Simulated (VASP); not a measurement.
# Mg5Se2 (P6/mmm) in VASP: further runs

The runs below take Mg5Se2 through single point, with PBE.

Program: VASP 6.6.1. These are calculated values, not measurements. Logs are shortened: lines on timing, memory, paths and dates and some standing lists are left out, and cuts for length are marked.

## Step 1: The cell of the first run

Symmetry: P6/mmm, No. 191, hexagonal system. The conventional cell has a = 5.172 Å, b = 5.172 Å, c = 8.350 Å, α = 90.00°, β = 90.00°, γ = 120.00°. Mg (site symmetry 3m) has 1 Se at 2.71 Å and 4 Mg at 2.93 to 2.99 Å within 3.6 Å. Mg (site symmetry 6/mmm) has 6 Se at 2.99 Å and 12 Mg at 4.03 Å within 4.1 Å. Se (site symmetry -6m2) has 5 Mg at 2.71 to 2.99 Å and 3 Se at 2.99 Å within 3.6 Å.

The cell was generated, and may not be a known phase.

## Step 2: Single point, PBE

Input file INCAR:

```
PREC = Accurate
ENCUT = 600
EDIFF = 1E-6
ISMEAR = 0
SIGMA = 0.2
LREAL = F
LASPH = T
NELM = 120
ALGO = Normal
ISIF = 2
LWAVE = F
LCHARG = T
GGA = PE
LELF = T
LVHAR = T
NBANDS = 20
GGA_COMPAT = F
```

Input file KPOINTS:

```
regular mesh
0
Gamma
  4 4 2
```

Input file POSCAR:

```
Mg5Se2
1.0
    5.1716172986     -0.0000000031      0.0000000000
   -2.5858086466      4.4787519607      0.0000000000
    0.0000000000      0.0000000000      8.3496651486
Mg Se
5 2
Direct
    0.3333333333      0.6666666667      0.3247492413
    0.3333333333      0.6666666667      0.6752507587
    0.6666666667      0.3333333333      0.6752507587
    0.6666666667      0.3333333333      0.3247492413
    0.0000000000      0.0000000000      0.0000000000
    0.3333333333      0.6666666667      0.0000000000
    0.6666666667      0.3333333333      0.0000000000
```

Potentials or basis: VASP PAW PBE potentials, release 64 (Mg, Se).

Command:

```console
$ cat potpaw_PBE.64/Mg/POTCAR potpaw_PBE.64/Se/POTCAR > POTCAR
$ mpirun -np 1 vasp_std > vasp.out
```

OUTCAR:

```text
PREC = Accurate
   ENCUT = 600
   EDIFF = 1E-6
   ISMEAR = 0
   LREAL = F
   LASPH = T
   NELM = 120
   ISIF = 2
   GGA = PE

 ion  position               nearest neighbor table
   1  0.333  0.667  0.325-   6 2.71   2 2.93   4 2.99   4 2.99   4 2.99
   2  0.333  0.667  0.675-   6 2.71   1 2.93   3 2.99   3 2.99   3 2.99
   3  0.667  0.333  0.675-   7 2.71   4 2.93   2 2.99   2 2.99   2 2.99
   4  0.667  0.333  0.325-   7 2.71   3 2.93   1 2.99   1 2.99   1 2.99
   5  0.000  0.000  0.000-   6 2.99   7 2.99   6 2.99   7 2.99   7 2.99   6 2.99
   6  0.333  0.667  0.000-   1 2.71   2 2.71   5 2.99   5 2.99   5 2.99
   7  0.667  0.333  0.000-   3 2.71   4 2.71   5 2.99   5 2.99   5 2.99

  LATTYP: Found a hexagonal cell.
 ALAT       =     5.1716172986
 C/A-ratio  =     1.6145172132

  Lattice vectors:

 A1 = (   5.1716172986,  -0.0000000031,   0.0000000000)
 A2 = (  -2.5858086466,   4.4787519607,   0.0000000000)
 A3 = (   0.0000000000,   0.0000000000,   8.3496651486)

Analysis of symmetry for initial positions (statically):
=====================================================================
 Subroutine PRICEL returns:
 Original cell was already a primitive cell.

 Routine SETGRP: Setting up the symmetry group for a
 hexagonal supercell.

 Subroutine GETGRP returns: Found 24 space group operations
 (whereof 24 operations were pure point group operations)
 out of a pool of 24 trial point group operations.

The static configuration has the point symmetry D_6h.

Analysis of symmetry for dynamics (positions and initial velocities):
=====================================================================
 Subroutine PRICEL returns:
 Original cell was already a primitive cell.

 Routine SETGRP: Setting up the symmetry group for a
 hexagonal supercell.

 Subroutine GETGRP returns: Found 24 space group operations
 (whereof 24 operations were pure point group operations)
 out of a pool of 24 trial point group operations.

The dynamic configuration has the point symmetry D_6h.

 Subroutine INISYM returns: Found 24 space group operations
 (whereof 24 operations are pure point group operations),
 and found     1 'primitive' translations

----------------------------------------------------------------------------------------

                                     Primitive cell

  volume of cell :     193.3982

  direct lattice vectors                    reciprocal lattice vectors
     5.171617299 -0.000000003  0.000000000     0.193363109  0.111638243  0.000000000
    -2.585808647  4.478751961  0.000000000     0.000000000  0.223276486  0.000000000
     0.000000000  0.000000000  8.349665149     0.000000000  0.000000000  0.119765282

  length of vectors
     5.171617299  5.171617299  8.349665149     0.223276486  0.223276486  0.119765282

  position of ions in fractional coordinates (direct lattice)
     0.333333333  0.666666667  0.324749241
     0.333333333  0.666666667  0.675250759
     0.666666667  0.333333333  0.675250759
     0.666666667  0.333333333  0.324749241
     0.000000000  0.000000000  0.000000000
     0.333333333  0.666666667  0.000000000
     0.666666667  0.333333333  0.000000000

  ion indices of the primitive-cell ions
   primitive index   ion index
                 1           1
                 2           2
                 3           3
                 4           4
                 5           5
                 6           6
                 7           7

----------------------------------------------------------------------------------------

 KPOINTS: regular mesh

Automatic generation of k-mesh.
 Grid dimensions read from file:
 generate k-points for:    4    4    2

 Generating k-lattice:

  Cartesian coordinates                     Fractional coordinates (reciprocal lattice)
     0.048340777  0.027909561  0.000000000     0.250000000  0.000000000  0.000000000
     0.000000000  0.055819122  0.000000000     0.000000000  0.250000000  0.000000000
     0.000000000  0.000000000  0.059882641     0.000000000  0.000000000  0.500000000

  Length of vectors
     0.055819122  0.055819122  0.059882641

  Shift w.r.t. Gamma in fractional coordinates (k-lattice)
     0.000000000  0.000000000  0.000000000

 Subroutine IBZKPT returns following result:
 ===========================================

 Found      8 irreducible k-points:

 Following reciprocal coordinates:
            Coordinates               Weight
  0.000000  0.000000  0.000000      1.000000
  0.250000 -0.000000  0.000000      6.000000
  0.500000 -0.000000  0.000000      3.000000
  0.250000  0.250000  0.000000      6.000000
  0.000000  0.000000  0.500000      1.000000
  0.250000 -0.000000  0.500000      6.000000
  0.500000 -0.000000  0.500000      3.000000
  0.250000  0.250000  0.500000      6.000000
   k-points           NKPTS =      8   k-points in BZ     NKDIM =      8   number of bands    NBANDS=     20
   number of dos      NEDOS =    301   number of ions     NIONS =      7
   total plane-waves  NPLWV = 123480
   dimension x,y,z NGX =    42 NGY =   42 NGZ =   70
   dimension x,y,z NGXF=    84 NGYF=   84 NGZF=  140
   ions per type =               5   2
   NGX,Y,Z   is equivalent  to a cutoff of  13.50, 13.50, 13.94 a.u.
   NGXF,Y,Z  is equivalent  to a cutoff of  27.00, 27.00, 27.87 a.u.
 SYSTEM =  unknown system
   PREC   = accura    normal or accurate (medium, high low for compatibility)
   ISTART =      0    job   : 0-new  1-cont  2-samecut
   ICHARG =      2    charge: 1-file 2-atom 10-const
   ISPIN  =      1    spin polarized calculation?
   LNONCOLLINEAR =      F non collinear calculations
   LSORBIT =      F    spin-orbit coupling
   LASPH  =      T    aspherical Exc in radial PAW
   ENCUT  =  600.0 eV  44.10 Ry    6.64 a.u.  10.33 10.33 16.68*2*pi/ulx,y,z
   NELM   =    120;   NELMIN=  2; NELMDL= -5     # of ELM steps
   EDIFF  = 0.1E-05   stopping-criterion for ELM
   LREAL  =      F    real-space projection
   EDIFFG = 0.1E-04   stopping-criterion for IOM
   NSW    =      0    number of steps for IOM
   IBRION =     -1    ionic relax: 0-MD 1-quasi-New 2-CG
   NFREE  =      0    steps in history (QN), initial steepest desc. (CG)
   ISIF   =      2    stress and relaxation
   ISYM   =      2    0-nonsym 1-usesym 2-fastsym
   POTIM  = 0.5000    time-step for ionic-motion
   TEBEG  =    0.0;   TEEND  =   0.0 temperature during run
   PSTRESS=    0.0 pullay stress
   NELECT =      22.0000    total number of electrons
   NUPDOWN=      -1.0000    fix difference up-down
   EMIN   =  10.00;   EMAX   =-10.00  energy-range for DOS
   EFERMI =   0.00;   METHOD = LEGACY
   ISMEAR =     0;   SIGMA  =   0.20  broadening in eV -4-tet -1-fermi 0-gaus
   EFERMI_NEDOS =   21; number of points for ismear=-14 and -15
   IALGO  =     38    algorithm
   IMIX   =      4    mixing-type and parameters
     AMIX     =   0.40;   BMIX     =  1.00
     AMIX_MAG =   1.60;   BMIX_MAG =  1.00
  volume/ion in A,a.u.               =      27.63       186.45
  Fermi-wavevector in a.u.,A,eV,Ry     =   0.793228  1.498984  8.560939  0.629211
  Thomas-Fermi vector in A             =   1.899123
   LORBIT       =      0    0 simple, 1 ext, 2 COOP (PROOUT), +10 PAW based schemes
   GGA     = PE    functional components
   LHFCALC =     F    Hartree Fock is set to
   AEXX    =    0.0000 exact exchange contribution
   IVDW    =     0    specifies the selected vdW correction
   LEPSILON=     F    determine dielectric tensor
   LRPA    =     F    only Hartree local field effects (RPA)
 non-spin polarized calculation
 Gauss-broadening in eV      SIGMA  =   0.20
  energy-cutoff  :      600.00
  volume of cell :      193.40
 maximum number of plane-waves:      6474
 NGX is ok and might be reduce to    42

 number of electron      21.9999997 magnetization

 Free energy of the ion-electron system (eV)
  ---------------------------------------------------
  ext. energy  EPLUGINS =         0.00000000
  ---------------------------------------------------
  free energy    TOTEN  =       -14.05400392 eV

  energy without entropy =      -14.00475278  energy(sigma->0) =      -14.02937835

 E-fermi :   2.2040     XC(G=0):  -8.0841

 val. band max:        2.1518778456   @ k =   0.5000  -0.0000   0.0000
 cond. band min:       2.2944648262   @ k =   0.5000  -0.0000   0.5000
 fundamental gap:      0.1425869806
 Fermi energy:         2.2039845230

 k-point     1 :       0.0000    0.0000    0.0000
  band No.  band energies     occupation
      1     -12.2590      2.00000
      2      -9.7245      2.00000
      3      -3.5740      2.00000
      4      -2.5722      2.00000
      5      -2.3141      2.00000
      6      -2.3141      2.00000
[... 12 lines left out ...]
     19       5.6747      0.00000
     20       6.0264      0.00000

 k-point     2 :       0.2500   -0.0000    0.0000
  band No.  band energies     occupation
      1     -12.0044      2.00000
      2     -10.1635      2.00000
      3      -3.2413      2.00000
      4      -2.7401      2.00000
      5      -2.4474      2.00000
      6      -2.0870      2.00000
[... 12 lines left out ...]
     19       6.5785      0.00000
     20       6.9543      0.00000

 k-point     3 :       0.5000   -0.0000    0.0000
  band No.  band energies     occupation
      1     -11.5554      2.00000
      2     -10.7787      2.00000
      3      -3.0327      2.00000
      4      -2.7259      2.00000
      5      -2.6195      2.00000
      6      -1.7288      2.00000
[... 12 lines left out ...]
     19       5.5029      0.00000
     20       6.9636      0.00000

 k-point     4 :       0.2500    0.2500    0.0000
  band No.  band energies     occupation
      1     -11.5644      2.00000
      2     -10.7635      2.00000
      3      -3.6564      2.00000
      4      -2.6580      2.00000
      5      -1.6394      2.00000
      6      -1.4261      2.00000
[... 61 lines left out ...]
 k-point     7 :       0.5000   -0.0000    0.5000
  band No.  band energies     occupation
      1     -11.5550      2.00000
      2     -10.7783      2.00000
      3      -3.0298      2.00000
      4      -2.8606      2.00000
      5      -2.7071      2.00000
      6      -1.9309      2.00000
[... 12 lines left out ...]
     19       6.3464      0.00000
     20       6.7786      0.00000

 k-point     8 :       0.2500    0.2500    0.5000
  band No.  band energies     occupation
      1     -11.5638      2.00000
      2     -10.7632      2.00000
      3      -3.6503      2.00000
      4      -2.9124      2.00000
      5      -1.8001      2.00000
      6      -1.4042      2.00000
[... 12 lines left out ...]
     19       6.8838      0.00000
     20       7.6917      0.00000

------------------------ aborting loop because EDIFF is reached ----------------------------------------

  FORCE on cell =-STRESS in cart. coord.  units (eV):
  Direction    XX          YY          ZZ          XY          YZ          ZX
  --------------------------------------------------------------------------------------
  -------------------------------------------------------------------------------------
  Total        0.5123349      0.5123349     -0.2377167      0.0000000      0.0000000      0.0000000
  in kB        4.2443589      4.2443589     -1.9693273      0.0000000      0.0000000      0.0000000
  external PRESSURE =       2.1731302 kB  Pullay stress =       0.0000000 kB

 VOLUME and BASIS-vectors are now :
 -----------------------------------------------------------------------------
  energy-cutoff  :      600.00
  volume of cell :      193.40
      direct lattice vectors                 reciprocal lattice vectors
     5.171617299 -0.000000003  0.000000000     0.193363109  0.111638243  0.000000000
    -2.585808647  4.478751961  0.000000000     0.000000000  0.223276486  0.000000000
     0.000000000  0.000000000  8.349665149     0.000000000  0.000000000  0.119765282

 POSITION                                       TOTAL-FORCE (eV/Angst)
 -----------------------------------------------------------------------------------
      0.00000      2.98583      2.71155         0.000000      0.000000     -0.039355
      0.00000      2.98583      5.63812         0.000000      0.000000      0.039355
      2.58581      1.49292      5.63812         0.000000     -0.000000      0.039355
      2.58581      1.49292      2.71155         0.000000      0.000000     -0.039355
      0.00000      0.00000      0.00000         0.000000     -0.000000     -0.000000
      0.00000      2.98583      0.00000        -0.000000      0.000000     -0.000000
      2.58581      1.49292      0.00000         0.000000     -0.000000     -0.000000
 -----------------------------------------------------------------------------------
    total drift:                               -0.000000      0.000000      0.000000

  FREE ENERGIE OF THE ION-ELECTRON SYSTEM (eV)
  ---------------------------------------------------
  free  energy   TOTEN  =       -14.0540039238 eV

  energy  without entropy=      -14.0047527769  energy(sigma->0) =      -14.02937835
```

Run time: 74 s. Hardware: 1 thread of Intel Xeon (Emerald Rapids), shared host; peak memory 0.34 GiB.

What came out:

* Free energy: -14.0540 eV
* Pressure: 0.2 GPa
* Largest force: 0.039 eV/Å
* Band gap on the k mesh: zero (bands 11 and 12 overlap by 0.41 eV)

Forces in eV/Å, atoms in the order of the input:
```
Mg   0.000  0.000 -0.039
Mg   0.000  0.000  0.039
Mg   0.000  0.000  0.039
Mg   0.000  0.000 -0.039
Mg   0.000  0.000  0.000
Se   0.000  0.000  0.000
Se   0.000  0.000  0.000
```

Stress tensor (GPa, compression positive):
```
 0.42  0.00  0.00
 0.00  0.42  0.00
 0.00  0.00 -0.20
```

Caveat: the k points lie up to 0.38 Å⁻¹ apart; semilocal functionals underestimate gaps, and a narrow one can read as zero.

[end of part 1 of 2]

The gap in the log of VASP goes by the Fermi energy; the results here count the filled bands.